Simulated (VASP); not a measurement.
# ZrB (Fm-3m) in VASP: elastic constants with PBE

Aim: the elastic constants of ZrB with PBE.

Program: VASP 6.6.1. These are calculated values, not measurements. Logs are shortened: lines on timing, memory, paths and dates and some standing lists are left out, and cuts for length are marked.

## (1) The cell of the first run

The structure is cubic, space group Fm-3m (No. 225). The conventional cell has a = 4.832 Å, b = 4.832 Å, c = 4.832 Å, α = 90.00°, β = 90.00°, γ = 90.00°. Zr (site symmetry m-3m) has 6 B at 2.42 Å within 3.2 Å. Within 3.2 Å of B (site symmetry m-3m) lie 6 Zr at 2.42 Å.

## (2) Elastic constants, PBE

File INCAR:

```
SYSTEM = ZrB
ALGO = Normal ; EDIFF = 1E-8
ENCUT = 600 ; GGA = PE
IBRION = 6 ; ISIF = 3
ISMEAR = -1 ; LASPH = .True.
LCHARG = .False. ; LREAL = .False.
LWAVE = .False. ; NBANDS = 14
NELM = 100 ; NFREE = 2
NSW = 1 ; POTIM = 0.015
PREC = Accurate ; SIGMA = 0.15
```

File KPOINTS:

```
k-points
0
Gamma
  16 16 16
  0 0 0
```

File POSCAR:

```
ZrB
1.0
    0.0000000000      2.4159271936      2.4159271936
    2.4159271936      0.0000000000      2.4159271936
    2.4159271936      2.4159271936      0.0000000000
Zr B
1 1
Direct
    0.0000000000      0.0000000000      0.0000000000
    0.5000000000      0.5000000000      0.5000000000
```

Potentials or basis: VASP PAW PBE potentials, release 64 (Zr_sv, B).

Launch:

```sh
$ cat potpaw_PBE.64/Zr_sv/POTCAR potpaw_PBE.64/B/POTCAR > POTCAR
$ mpirun -np 1 vasp_std > vasp.out
```

OUTCAR:

```text
SYSTEM = ZrB
   EDIFF = 1E-8
   ENCUT = 600
   GGA = PE
   IBRION = 6
   ISIF = 3
   ISMEAR = -1
   LASPH = .True.
   LREAL = .False.
   NELM = 100
   NFREE = 2
   NSW = 1
   POTIM = 0.015
   PREC = Accurate

 ion  position               nearest neighbor table
   1  0.000  0.000  0.000-   2 2.42   2 2.42   2 2.42   2 2.42   2 2.42   2 2.42
   2  0.500  0.500  0.500-   1 2.42   1 2.42   1 2.42   1 2.42   1 2.42   1 2.42

  LATTYP: Found a face centered cubic cell.
 ALAT       =     4.8318543872

  Lattice vectors:

 A1 = (   0.0000000000,   2.4159271936,   2.4159271936)
 A2 = (   2.4159271936,   0.0000000000,   2.4159271936)
 A3 = (   2.4159271936,   2.4159271936,   0.0000000000)

Analysis of symmetry for initial positions (statically):
=====================================================================
 Subroutine PRICEL returns:
 Original cell was already a primitive cell.

 Routine SETGRP: Setting up the symmetry group for a
 face centered cubic supercell.

 Subroutine GETGRP returns: Found 48 space group operations
 (whereof 48 operations were pure point group operations)
 out of a pool of 48 trial point group operations.

The static configuration has the point symmetry O_h .

Analysis of symmetry for dynamics (positions and initial velocities):
=====================================================================
 Subroutine PRICEL returns:
 Original cell was already a primitive cell.

 Routine SETGRP: Setting up the symmetry group for a
 face centered cubic supercell.

 Subroutine GETGRP returns: Found 48 space group operations
 (whereof 48 operations were pure point group operations)
 out of a pool of 48 trial point group operations.

The dynamic configuration has the point symmetry O_h .

 Subroutine INISYM returns: Found 48 space group operations
 (whereof 48 operations are pure point group operations),
 and found     1 'primitive' translations

----------------------------------------------------------------------------------------

                                     Primitive cell

  volume of cell :      28.2021

  direct lattice vectors                    reciprocal lattice vectors
     0.000000000  2.415927194  2.415927194    -0.206959879  0.206959879  0.206959879
     2.415927194  0.000000000  2.415927194     0.206959879 -0.206959879  0.206959879
     2.415927194  2.415927194  0.000000000     0.206959879  0.206959879 -0.206959879

  length of vectors
     3.416637003  3.416637003  3.416637003     0.358465026  0.358465026  0.358465026

  position of ions in fractional coordinates (direct lattice)
     0.000000000  0.000000000  0.000000000
     0.500000000  0.500000000  0.500000000

  ion indices of the primitive-cell ions
   primitive index   ion index
                 1           1
                 2           2

----------------------------------------------------------------------------------------

 KPOINTS: k-points

Automatic generation of k-mesh.
 Grid dimensions read from file:
 generate k-points for:   16   16   16

 Generating k-lattice:

  Cartesian coordinates                     Fractional coordinates (reciprocal lattice)
    -0.012934992  0.012934992  0.012934992     0.062500000  0.000000000  0.000000000
     0.012934992 -0.012934992  0.012934992     0.000000000  0.062500000  0.000000000
     0.012934992  0.012934992 -0.012934992     0.000000000  0.000000000  0.062500000

  Length of vectors
     0.022404064  0.022404064  0.022404064

  Shift w.r.t. Gamma in fractional coordinates (k-lattice)
     0.000000000  0.000000000  0.000000000

 Subroutine IBZKPT returns following result:
 ===========================================

 Found    145 irreducible k-points:

 Following reciprocal coordinates:
            Coordinates               Weight
  0.000000  0.000000  0.000000      1.000000
  0.062500  0.000000  0.000000      8.000000
  0.125000  0.000000  0.000000      8.000000
  0.187500  0.000000  0.000000      8.000000
  0.250000  0.000000  0.000000      8.000000
  0.312500  0.000000  0.000000      8.000000
[... 16 lines left out ...]
 -0.125000  0.062500  0.000000     24.000000
 -0.062500  0.062500  0.000000     12.000000
 [... further k-points ...]
   k-points           NKPTS =    145   k-points in BZ     NKDIM =    145   number of bands    NBANDS=     14
   number of dos      NEDOS =    301   number of ions     NIONS =      2
   total plane-waves  NPLWV =  21952
[... 42 lines left out ...]
   AEXX    =    0.0000 exact exchange contribution
   IVDW    =     0    specifies the selected vdW correction
   LEPSILON=     F    determine dielectric tensor
   LRPA    =     F    only Hartree local field effects (RPA)
 finite differences with symmetry
 non-spin polarized calculation
  energy-cutoff  :      600.00
  volume of cell :       28.20
 maximum number of plane-waves:       960
   NGX = 13   NGY = 13   NGZ = 13

--------------------------------------- Ionic step        1  -------------------------------------------

 number of electron      15.0000000 magnetization

 Free energy of the ion-electron system (eV)
  ---------------------------------------------------
  ext. energy  EPLUGINS =         0.00000000
  ---------------------------------------------------
  free energy    TOTEN  =       -16.01676304 eV

  energy without entropy =      -15.92724754  energy(sigma->0) =      -15.97200529

------------------------ aborting loop because EDIFF is reached ----------------------------------------

  FORCE on cell =-STRESS in cart. coord.  units (eV):
  Direction    XX          YY          ZZ          XY          YZ          ZX
  --------------------------------------------------------------------------------------
  -------------------------------------------------------------------------------------
  Total        1.4308074      1.4308074      1.4308074      0.0000000      0.0000000     -0.0000000
  in kB       81.2849670     81.2849670     81.2849670      0.0000000      0.0000000     -0.0000000
  external PRESSURE =      81.2849670 kB  Pullay stress =       0.0000000 kB
[... 89 lines left out ...]
  FREE ENERGIE OF THE ION-ELECTRON SYSTEM (eV)
  ---------------------------------------------------
  free  energy   TOTEN  =       -15.9866559319 eV

  energy  without entropy=      -15.8981757502  energy(sigma->0) =      -15.94241584

[... ionic steps 4 to 14 ...]

--------------------------------------- Ionic step       15  -------------------------------------------

 number of electron      15.0000000 magnetization

------------------------ aborting loop because EDIFF is reached ----------------------------------------
[... 67 lines left out ...]
--------------------------------------- Ionic step       17  -------------------------------------------

 number of electron      15.0000000 magnetization

 Free energy of the ion-electron system (eV)
  ---------------------------------------------------
  ext. energy  EPLUGINS =         0.00000000
  ---------------------------------------------------
  free energy    TOTEN  =       -16.01592122 eV

  energy without entropy =      -15.92641526  energy(sigma->0) =      -15.97116824

 E-fermi :   7.9104     XC(G=0): -11.6788

 val. band max:        7.8813820561   @ k =  -0.4375   0.3750   0.1250
 cond. band min:       7.9107344308   @ k =   0.0625   0.3750   0.1875
 fundamental gap:      0.0293523747
 Fermi energy:         7.9104091578

 k-point     1 :       0.0000    0.0000    0.0000
  band No.  band energies     occupation
      1     -39.4121      2.00000
      2     -17.2221      2.00000
      3     -17.2219      2.00000
      4     -17.2219      2.00000
      5      -0.2613      2.00000
      6       9.6652      0.00002
      7       9.6652      0.00002
      8       9.6689      0.00002
      9      11.1211      0.00000
     10      11.1629      0.00000
     11      11.4077      0.00000
     12      11.4077      0.00000
     13      11.4467      0.00000
     14      18.6779      0.00000
[... 377 lines left out ...]
      1     -39.4051      2.00000
      2     -17.2827      2.00000
      3     -17.2392      2.00000
      4     -17.2238      2.00000
      5      -0.0181      2.00000
      6       9.0846      0.00080
      7       9.1471      0.00053
      8       9.4903      0.00005
      9       9.8022      0.00001
     10      10.7036      0.00000
     11      11.8816      0.00000
     12      12.5230      0.00000
     13      13.4676      0.00000
     14      19.2606      0.00000

 [... further k-points ...]

------------------------ aborting loop because EDIFF is reached ----------------------------------------

  FORCE on cell =-STRESS in cart. coord.  units (eV):
  Direction    XX          YY          ZZ          XY          YZ          ZX
  --------------------------------------------------------------------------------------
  -------------------------------------------------------------------------------------
  Total        1.4379057      1.4300647      1.4300647      0.0000000      0.0000000     -0.0000000
  in kB       81.6882283     81.2427759     81.2427759      0.0000000      0.0000000     -0.0000000
  external PRESSURE =      81.3912601 kB  Pullay stress =       0.0000000 kB
[... 17 lines left out ...]
  FREE ENERGIE OF THE ION-ELECTRON SYSTEM (eV)
  ---------------------------------------------------
  free  energy   TOTEN  =       -16.0159212225 eV

  energy  without entropy=      -15.9264152581  energy(sigma->0) =      -15.97116824

 INTERNAL STRAIN TENSORS FROM STRAINED CELLS
 ============================================

 INTERNAL STRAIN TENSOR FOR ION    1 for displacements in x,y,z  (eV/Angst):
          X           Y           Z          XY          YZ          ZX
  --------------------------------------------------------------------------------
  x    -0.00000    -0.00000    -0.00000    -0.00000     0.00000     0.00000
  y    -0.00000     0.00000    -0.00000     0.00000    -0.00000     0.00000
  z     0.00000    -0.00000     0.00000    -0.00000    -0.00000    -0.00000

 INTERNAL STRAIN TENSORS FROM DISPLACED ATOMS
 ============================================

 INTERNAL STRAIN TENSOR FOR ION    1 for displacements in x,y,z  (eV/Angst):
          X           Y           Z          XY          YZ          ZX
  --------------------------------------------------------------------------------
  x     0.00000     0.00000     0.00000     0.00000     0.00000     0.00000
  y     0.00000     0.00000     0.00000     0.00000     0.00000     0.00000
  z     0.00000     0.00000     0.00000     0.00000     0.00000     0.00000

 INTERNAL STRAIN TENSOR FOR ION    2 for displacements in x,y,z  (eV/Angst):
          X           Y           Z          XY          YZ          ZX
  --------------------------------------------------------------------------------
  x     0.00000     0.00000     0.00000     0.00000     0.00000     0.00000
  y     0.00000     0.00000     0.00000     0.00000     0.00000     0.00000
  z     0.00000     0.00000     0.00000     0.00000     0.00000     0.00000

 Eigenvectors and eigenvalues of the dynamical matrix
 ----------------------------------------------------

   1 f  =   13.759492 THz    86.453440 2PiTHz  458.967263 cm-1    56.904663 meV
             X         Y         Z           dx          dy          dz
      0.000000  0.000000  0.000000     0.000000    0.325528   -0.000000
      2.415927  2.415927  2.415927    -0.000000   -0.945532   -0.000000
[... 21 lines left out ...]
   6 f/i=    0.000333 THz     0.002094 2PiTHz    0.011115 cm-1     0.001378 meV
             X         Y         Z           dx          dy          dz
      0.000000  0.000000  0.000000     0.304559   -0.889886    0.096835
      2.415927  2.415927  2.415927     0.104854   -0.306371    0.033338

--------------------------------------------------------------------------------------------------------

 ELASTIC MODULI CONTR FROM IONIC RELAXATION (kBar)
 Direction    XX          YY          ZZ          XY          YZ          ZX
 --------------------------------------------------------------------------------
 XX           0.0000      0.0000      0.0000      0.0000      0.0000      0.0000
 YY           0.0000      0.0000      0.0000      0.0000      0.0000      0.0000
 ZZ           0.0000      0.0000      0.0000      0.0000      0.0000      0.0000
 XY           0.0000      0.0000      0.0000      0.0000      0.0000      0.0000
 YZ           0.0000      0.0000      0.0000      0.0000      0.0000      0.0000
 ZX           0.0000      0.0000      0.0000      0.0000      0.0000      0.0000
 --------------------------------------------------------------------------------

 TOTAL ELASTIC MODULI (kBar)
 Direction    XX          YY          ZZ          XY          YZ          ZX
 --------------------------------------------------------------------------------
 XX        4116.4816    672.9089    672.9089      0.0000      0.0000     -0.0000
 YY         672.9089   4116.4816    672.9089     -0.0000     -0.0000     -0.0000
 ZZ         672.9089    672.9089   4116.4816      0.0000      0.0000     -0.0000
 XY           0.0000     -0.0000      0.0000    554.3702     -0.0000     -0.0000
 YZ           0.0000     -0.0000      0.0000     -0.0000    554.3702     -0.0000
 ZX          -0.0000     -0.0000     -0.0000     -0.0000     -0.0000    554.3702
 --------------------------------------------------------------------------------
```

Wall time 85 min (1 thread of Intel Xeon 8259CL, shared host); peak memory 0.93 GiB.

Results:

| Item | Value |
| --- | --- |
| Elastic constants C11, C12, C44 | 420, 75, 55 GPa |
| Voigt bulk modulus | 190 GPa |
| Highest phonon frequency at Γ | 459 cm⁻¹ |

Phonon frequencies in cm⁻¹ (negative: imaginary):
| q point | frequencies |
| --- | --- |
| (0.000, 0.000, 0.000) | 0 0 0 459 459 459 |

Elastic tensor in Voigt notation (GPa, in the Cartesian axes of the cell as first typed):
```
420  75  75   0   0   0
 75 420  75   0   0   0
 75  75 420   0   0   0
  0   0   0  55   0   0
  0   0   0   0  55   0
  0   0   0   0   0  55
```

Clamped-ion elastic tensor (GPa):
```
420  75  75   0   0   0
 75 420  75   0   0   0
 75  75 420   0   0   0
  0   0   0  55   0   0
  0   0   0   0  55   0
  0   0   0   0   0  55
```

On the elastic constants: the cell is under a pressure of 8.1 GPa, the mean of the first three numbers on OUTCAR's first "in kB" line. By the convention of its IBRION = 6 tables, VASP leaves the pressure out of the nine constants of the upper-left block (C11, C12, …, C33). The slopes of stress against strain, which give the moduli and decide stability, include it. So 8.1 GPa was added to those nine, and the others, such as C44, are unchanged. That makes C11 420 GPa in place of 412, and the Voigt bulk modulus 190 GPa in place of 182. The table in the OUTCAR excerpt is as VASP printed it.

Caveat: the cell is under stress, which shifts elastic constants.
